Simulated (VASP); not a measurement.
# RaSi2 (Fm-3m) in VASP: a series of runs

Runs on RaSi2. Level: PBEsol. Tasks: single point.

All numbers are computed with VASP 6.6.1; they aren't measurements. Logs are shortened: lines on timing, memory, paths and dates and some standing lists are left out, and cuts for length are marked.

### 1 The cell of the first run

Symmetry: Fm-3m, No. 225, cubic system. The conventional cell has a = 7.263 Å, b = 7.263 Å, c = 7.263 Å, α = 90.00°, β = 90.00°, γ = 90.00°. Within 4.1 Å of Ra (site symmetry m-3m) lie 8 Si at 3.15 Å. Si (site symmetry -43m) has 4 Ra at 3.15 Å and 6 Si at 3.63 Å within 4.1 Å.

### 2 Single point, PBEsol

INCAR

```
SYSTEM = RaSi2
PREC = Accurate ; ENCUT = 500
EDIFF = 1E-6 ; ISMEAR = 0
SIGMA = 0.05 ; LREAL = .FALSE.
LASPH = .TRUE. ; NELM = 120
ALGO = Normal ; ISIF = 2
LWAVE = .FALSE. ; LCHARG = .FALSE.
GGA = PS ; NBANDS = 16
GGA_COMPAT = .FALSE.
```

KPOINTS

```
regular mesh
0
G
  8 8 8
  0 0 0
```

POSCAR

```
RaSi2
1.0
    0.0000000000      3.6316524691      3.6316524691
    3.6316524691      0.0000000000      3.6316524691
    3.6316524691      3.6316524691      0.0000000000
Ra Si
1 2
Direct
    0.0000000000      0.0000000000      0.0000000000
    0.2500000000      0.2500000000      0.2500000000
    0.7500000000      0.7500000000      0.7500000000
```

Potentials or basis: VASP PAW PBE potentials, release 64 (Ra_sv, Si).

Launch:

```
cat potpaw_PBE.64/Ra_sv/POTCAR potpaw_PBE.64/Si/POTCAR > POTCAR
mpirun -np 1 vasp_std > vasp.out
```

OUTCAR:

```text
SYSTEM = RaSi2
   PREC = Accurate
   ENCUT = 500
   EDIFF = 1E-6
   ISMEAR = 0
   LREAL = .FALSE.
   LASPH = .TRUE.
   NELM = 120
   ISIF = 2
   GGA = PS

 ion  position               nearest neighbor table
   1  0.000  0.000  0.000-   3 3.15   3 3.15   3 3.15   2 3.15   2 3.15   2 3.15   3 3.15   2 3.15

   2  0.250  0.250  0.250-   1 3.15   1 3.15   1 3.15   1 3.15
   3  0.750  0.750  0.750-   1 3.15   1 3.15   1 3.15   1 3.15

  LATTYP: Found a face centered cubic cell.
 ALAT       =     7.2633049382

  Lattice vectors:

 A1 = (   0.0000000000,   3.6316524691,   3.6316524691)
 A2 = (   3.6316524691,   0.0000000000,   3.6316524691)
 A3 = (   3.6316524691,   3.6316524691,   0.0000000000)

Analysis of symmetry for initial positions (statically):
=====================================================================
 Subroutine PRICEL returns:
 Original cell was already a primitive cell.

 Routine SETGRP: Setting up the symmetry group for a
 face centered cubic supercell.

 Subroutine GETGRP returns: Found 48 space group operations
 (whereof 48 operations were pure point group operations)
 out of a pool of 48 trial point group operations.

The static configuration has the point symmetry O_h .

Analysis of symmetry for dynamics (positions and initial velocities):
=====================================================================
 Subroutine PRICEL returns:
 Original cell was already a primitive cell.

 Routine SETGRP: Setting up the symmetry group for a
 face centered cubic supercell.

 Subroutine GETGRP returns: Found 48 space group operations
 (whereof 48 operations were pure point group operations)
 out of a pool of 48 trial point group operations.

The dynamic configuration has the point symmetry O_h .

 Subroutine INISYM returns: Found 48 space group operations
 (whereof 48 operations are pure point group operations),
 and found     1 'primitive' translations

----------------------------------------------------------------------------------------

                                     Primitive cell

  volume of cell :      95.7950

  direct lattice vectors                    reciprocal lattice vectors
     0.000000000  3.631652469  3.631652469    -0.137678372  0.137678372  0.137678372
     3.631652469  0.000000000  3.631652469     0.137678372 -0.137678372  0.137678372
     3.631652469  3.631652469  0.000000000     0.137678372  0.137678372 -0.137678372

  length of vectors
     5.135932176  5.135932176  5.135932176     0.238465936  0.238465936  0.238465936

  position of ions in fractional coordinates (direct lattice)
     0.000000000  0.000000000  0.000000000
     0.250000000  0.250000000  0.250000000
     0.750000000  0.750000000  0.750000000

  ion indices of the primitive-cell ions
   primitive index   ion index
                 1           1
                 2           2
                 3           3

----------------------------------------------------------------------------------------

 KPOINTS: regular mesh

Automatic generation of k-mesh.
 Grid dimensions read from file:
 generate k-points for:    8    8    8

 Generating k-lattice:

  Cartesian coordinates                     Fractional coordinates (reciprocal lattice)
    -0.017209797  0.017209797  0.017209797     0.125000000  0.000000000  0.000000000
     0.017209797 -0.017209797  0.017209797     0.000000000  0.125000000  0.000000000
     0.017209797  0.017209797 -0.017209797     0.000000000  0.000000000  0.125000000

  Length of vectors
     0.029808242  0.029808242  0.029808242

  Shift w.r.t. Gamma in fractional coordinates (k-lattice)
     0.000000000  0.000000000  0.000000000

 Subroutine IBZKPT returns following result:
 ===========================================

 Found     29 irreducible k-points:

 Following reciprocal coordinates:
            Coordinates               Weight
  0.000000  0.000000  0.000000      1.000000
  0.125000  0.000000  0.000000      8.000000
  0.250000  0.000000  0.000000      8.000000
  0.375000  0.000000  0.000000      8.000000
  0.500000  0.000000  0.000000      4.000000
  0.125000  0.125000  0.000000      6.000000
[... 16 lines left out ...]
  0.500000  0.250000  0.125000     48.000000
 -0.375000  0.250000  0.125000     24.000000
 [... further k-points ...]
   k-points           NKPTS =     29   k-points in BZ     NKDIM =     29   number of bands    NBANDS=     16
   number of dos      NEDOS =    301   number of ions     NIONS =      3
   total plane-waves  NPLWV =  64000
   dimension x,y,z NGX =    40 NGY =   40 NGZ =   40
   dimension x,y,z NGXF=    80 NGYF=   80 NGZF=   80
   ions per type =               1   2
   NGX,Y,Z   is equivalent  to a cutoff of  12.95, 12.95, 12.95 a.u.
   NGXF,Y,Z  is equivalent  to a cutoff of  25.90, 25.90, 25.90 a.u.
 SYSTEM =  RaSi2
   PREC   = accura    normal or accurate (medium, high low for compatibility)
   ISTART =      0    job   : 0-new  1-cont  2-samecut
   ICHARG =      2    charge: 1-file 2-atom 10-const
   ISPIN  =      1    spin polarized calculation?
   LNONCOLLINEAR =      F non collinear calculations
   LSORBIT =      F    spin-orbit coupling
   LASPH  =      T    aspherical Exc in radial PAW
   ENCUT  =  500.0 eV  36.75 Ry    6.06 a.u.   9.36  9.36  9.36*2*pi/ulx,y,z
   NELM   =    120;   NELMIN=  2; NELMDL= -5     # of ELM steps
   EDIFF  = 0.1E-05   stopping-criterion for ELM
   LREAL  =      F    real-space projection
   EDIFFG = 0.1E-04   stopping-criterion for IOM
   NSW    =      0    number of steps for IOM
   IBRION =     -1    ionic relax: 0-MD 1-quasi-New 2-CG
   NFREE  =      0    steps in history (QN), initial steepest desc. (CG)
   ISIF   =      2    stress and relaxation
   ISYM   =      2    0-nonsym 1-usesym 2-fastsym
   POTIM  = 0.5000    time-step for ionic-motion
   TEBEG  =    0.0;   TEEND  =   0.0 temperature during run
   PSTRESS=    0.0 pullay stress
   NELECT =      18.0000    total number of electrons
   NUPDOWN=      -1.0000    fix difference up-down
   EMIN   =  10.00;   EMAX   =-10.00  energy-range for DOS
[... 5 lines left out ...]
     AMIX     =   0.40;   BMIX     =  1.00
     AMIX_MAG =   1.60;   BMIX_MAG =  1.00
  volume/ion in A,a.u.               =      31.93       215.49
  Fermi-wavevector in a.u.,A,eV,Ry     =   0.937673  1.771945 11.962658  0.879231
  Thomas-Fermi vector in A             =   2.064808
   LORBIT       =      0    0 simple, 1 ext, 2 COOP (PROOUT), +10 PAW based schemes
   GGA     = PS    functional components
   LHFCALC =     F    Hartree Fock is set to
   AEXX    =    0.0000 exact exchange contribution
   IVDW    =     0    specifies the selected vdW correction
   LEPSILON=     F    determine dielectric tensor
   LRPA    =     F    only Hartree local field effects (RPA)
 non-spin polarized calculation
 Gauss-broadening in eV      SIGMA  =   0.05
  energy-cutoff  :      500.00
  volume of cell :       95.80
 maximum number of plane-waves:      2468
 NGX is ok and might be reduce to    40
   NGX = 19   NGY = 19   NGZ = 19

 number of electron      18.0000001 magnetization

 Free energy of the ion-electron system (eV)
  ---------------------------------------------------
  ext. energy  EPLUGINS =         0.00000000
  ---------------------------------------------------
  free energy    TOTEN  =       -10.30010730 eV

  energy without entropy =      -10.29788755  energy(sigma->0) =      -10.29899742

 E-fermi :   3.5023     XC(G=0):  -8.9932

 val. band max:        3.4468551517   @ k =   0.2500   0.1250   0.0000
 cond. band min:       3.5192153430   @ k =  -0.2500   0.1250   0.0000
 fundamental gap:      0.0723601914
 Fermi energy:         3.5023428627

 k-point     1 :       0.0000    0.0000    0.0000
  band No.  band energies     occupation
      1     -25.2490      2.00000
      2      -7.2638      2.00000
      3      -7.2638      2.00000
      4      -7.2638      2.00000
      5      -4.5224      2.00000
      6      -1.5563      2.00000
[... 8 lines left out ...]
     15       9.2529      0.00000
     16      10.5385      0.00000

 k-point     2 :       0.1250    0.0000    0.0000
  band No.  band energies     occupation
      1     -25.2474      2.00000
      2      -7.4133      2.00000
      3      -7.2759      2.00000
      4      -7.2759      2.00000
      5      -4.2602      2.00000
      6      -1.7783      2.00000
[... 8 lines left out ...]
     15       9.3902      0.00000
     16       9.8936      0.00000

 k-point     3 :       0.2500    0.0000    0.0000
  band No.  band energies     occupation
      1     -25.2435      2.00000
      2      -7.7024      2.00000
      3      -7.3047      2.00000
      4      -7.3047      2.00000
      5      -3.7419      2.00000
      6      -2.0649      2.00000
[... 8 lines left out ...]
     15       8.1799      0.00000
     16       9.8311      0.00000

 k-point     4 :       0.3750    0.0000    0.0000
  band No.  band energies     occupation
      1     -25.2396      2.00000
      2      -7.9321      2.00000
      3      -7.3329      2.00000
      4      -7.3329      2.00000
      5      -3.4766      2.00000
      6      -1.9395      2.00000
[... 8 lines left out ...]
     15       8.0313      0.00000
     16      10.4467      0.00000
[... 324 lines left out ...]
 k-point    22 :       0.3750    0.2500    0.1250
  band No.  band energies     occupation
      1     -25.2406      2.00000
      2      -7.7866      2.00000
      3      -7.4352      2.00000
      4      -7.3428      2.00000
      5      -3.2135      2.00000
      6      -2.3496      2.00000
[... 8 lines left out ...]
     15       8.5691      0.00000
     16       9.3563      0.00000

 k-point    23 :       0.5000    0.2500    0.1250
  band No.  band energies     occupation
      1     -25.2375      2.00000
      2      -7.8879      2.00000
      3      -7.5429      2.00000
      4      -7.3750      2.00000
      5      -2.9033      2.00000
      6      -2.2525      2.00000
[... 8 lines left out ...]
     15       8.8386      0.00000
     16       9.9127      0.00000

 k-point    24 :      -0.3750    0.2500    0.1250
  band No.  band energies     occupation
      1     -25.2362      2.00000
      2      -7.9222      2.00000
      3      -7.5887      2.00000
      4      -7.3906      2.00000
      5      -2.9008      2.00000
      6      -2.0316      2.00000
[... 8 lines left out ...]
     15       9.5293      0.00000
     16       9.8666      0.00000

 [... further k-points ...]

------------------------ aborting loop because EDIFF is reached ----------------------------------------

  FORCE on cell =-STRESS in cart. coord.  units (eV):
  Direction    XX          YY          ZZ          XY          YZ          ZX
  --------------------------------------------------------------------------------------
  -------------------------------------------------------------------------------------
  Total        0.7058416      0.7058416      0.7058416     -0.0000000      0.0000000     -0.0000000
  in kB       11.8052441     11.8052441     11.8052441     -0.0000000      0.0000000     -0.0000000
  external PRESSURE =      11.8052441 kB  Pullay stress =       0.0000000 kB

 VOLUME and BASIS-vectors are now :
 -----------------------------------------------------------------------------
  energy-cutoff  :      500.00
  volume of cell :       95.80
      direct lattice vectors                 reciprocal lattice vectors
     0.000000000  3.631652469  3.631652469    -0.137678372  0.137678372  0.137678372
     3.631652469  0.000000000  3.631652469     0.137678372 -0.137678372  0.137678372
     3.631652469  3.631652469  0.000000000     0.137678372  0.137678372 -0.137678372

 POSITION                                       TOTAL-FORCE (eV/Angst)
 -----------------------------------------------------------------------------------
      0.00000      0.00000      0.00000        -0.000000     -0.000000     -0.000000
      1.81583      1.81583      1.81583         0.000000      0.000000      0.000000
      5.44748      5.44748      5.44748        -0.000000     -0.000000     -0.000000
 -----------------------------------------------------------------------------------
    total drift:                               -0.000000      0.000000      0.000000

  FREE ENERGIE OF THE ION-ELECTRON SYSTEM (eV)
  ---------------------------------------------------
  free  energy   TOTEN  =       -10.3001072962 eV

  energy  without entropy=      -10.2978875508  energy(sigma->0) =      -10.29899742
```

Run time: 84 s. Hardware: 1 thread of Intel Xeon 8259CL, shared host; peak memory 0.27 GiB.

Results:

| Property | Result |
| --- | --- |
| Free energy | -10.3001 eV |
| Pressure | 1.2 GPa |
| Band gap on the k mesh | zero (bands 9 and 10 overlap by 0.44 eV) |

Caveat: the PAW data sets were made with another functional, which shifts forces and pressure a little; spin-orbit coupling is left out, which moves the levels of the heavy elements.

### 3 Single point, PBEsol (32.18 Å³/atom)

This run uses another cell than the first one, of 32.18 Å³/atom.

INCAR

```
PREC = Accurate
ENCUT = 500
EDIFF = 1E-6
ISMEAR = 0
SIGMA = 0.05
LREAL = False
LASPH = True
NELM = 120
ALGO = Normal
ISIF = 2
LWAVE = False
LCHARG = False
GGA = PS
NBANDS = 16
GGA_COMPAT = False
```

KPOINTS

```
regular mesh
0
Gamma
  8 8 8
```

POSCAR

```
RaSi2
1.0
    0.0000000000      3.6409625946      3.6409625946
    3.6409625946      0.0000000000      3.6409625946
    3.6409625946      3.6409625946      0.0000000000
Ra Si
1 2
Direct
    0.0000000000      0.0000000000      0.0000000000
    0.2500000000      0.2500000000      0.2500000000
    0.7500000000      0.7500000000      0.7500000000
```

Potentials or basis: VASP PAW PBE potentials, release 64 (Ra_sv, Si).

Launch:

```
cat potpaw_PBE.64/Ra_sv/POTCAR potpaw_PBE.64/Si/POTCAR > POTCAR
mpirun -np 1 vasp_std > vasp.out
```

It took 78 s on 1 thread of Intel Xeon 8259CL, shared host; peak memory 0.27 GiB.

The run converged. Its results:

```yaml
Free_energy: -10.3050 eV
Pressure: 0.9 GPa
Band_gap_on_the_k_mesh: zero (bands 9 and 10 overlap by 0.43 eV)
```

Levels at points of the mesh, in eV from the Fermi level:
```tsv
k point	band 6	band 7	band 8	band 9	band 10	band 11	band 12	band 13
(0.00, 0.00, 0.00)	-5.07	-1.82	-1.82	-1.82	1.91	1.91	1.91	2.88
(0.50, 0.00, 0.00)	-5.26	-1.16	-1.16	0.11	0.20	0.87	0.87	4.01
(0.50, 0.50, 0.00)	-5.29	-2.80	-0.24	-0.24	1.44	1.44	2.68	2.71
```

Caveat: the PAW data sets were made with another functional, which shifts forces and pressure a little; spin-orbit coupling is left out, which moves the levels of the heavy elements.

### 4 Single point, PBEsol (31.79 Å³/atom)

This run uses another cell than the first one, of 31.79 Å³/atom.

INCAR

```
SYSTEM = RaSi2
ALGO = Normal
EDIFF = 1E-6
ENCUT = 500
GGA = PS
GGA_COMPAT = .False.
ISIF = 2
ISMEAR = 0
LASPH = .True.
LCHARG = .False.
LREAL = .False.
LWAVE = .False.
NBANDS = 16
NELM = 120
PREC = Accurate
SIGMA = 0.05
```

KPOINTS

```
k-points
0
Gamma
  8 8 8
  0 0 0
```

POSCAR

```
RaSi2
1.0
    0.0000000000      3.6263108883      3.6263108883
    3.6263108883      0.0000000000      3.6263108883
    3.6263108883      3.6263108883      0.0000000000
Ra Si
1 2
Direct
    0.0000000000      0.0000000000      0.0000000000
    0.2500000000      0.2500000000      0.2500000000
    0.7500000000      0.7500000000      0.7500000000
```

Launch:

```
cat potpaw_PBE.64/Ra_sv/POTCAR potpaw_PBE.64/Si/POTCAR > POTCAR
mpirun -np 1 vasp_std > vasp.out
```

Wall time 79 s (1 thread of Intel Xeon 8259CL, shared host); peak memory 0.27 GiB.

The run converged. Its results:

```yaml
Free_energy: -10.2968 eV
Pressure: 1.3 GPa
Band_gap_on_the_k_mesh: zero (bands 9 and 10 overlap by 0.45 eV)
```

Levels at points of the mesh, in eV from the Fermi level:
```csv
k point,band 5,band 6,band 7,band 8,band 9,band 10,band 11,band 12,band 13,band 14
"(0.00, 0.00, 0.00)",-8.04,-5.05,-1.85,-1.85,-1.85,1.92,1.92,1.92,2.86,2.86
"(0.50, 0.00, 0.00)",-6.97,-5.22,-1.18,-1.18,0.13,0.21,0.88,0.88,4.02,4.02
"(0.50, 0.50, 0.00)",-6.40,-5.25,-2.83,-0.23,-0.23,1.45,1.45,2.71,2.72,5.11
```

Caveat: the PAW data sets were made with another functional, which shifts forces and pressure a little; spin-orbit coupling is left out, which moves the levels of the heavy elements.

### 5 Overview

| cell | gap on the mesh (eV) | pressure (GPa) |
| --- | --- | --- |
| a = 5.136 Å, angles 60.0°, 3 atoms | none | 1.2 |
| a = 5.149 Å, angles 60.0°, 3 atoms | none | 0.9 |
| a = 5.128 Å, angles 60.0°, 3 atoms | none | 1.3 |

Alike in all rows: task single point; level PBEsol; potentials or basis VASP PAW PBE potentials, release 64 (Ra_sv, Si); no spin polarisation; k mesh 8 × 8 × 8; cutoff (eV) 500; smearing gaussian 0.05 eV.

Caveats: the PAW data sets were made with another functional, which shifts forces and pressure a little; spin-orbit coupling is left out, which moves the levels of the heavy elements.

Total energies depend on the potentials used, so only differences within one code and one set of settings carry meaning.

The gap in the log of VASP goes by the Fermi energy; the results here count the filled bands.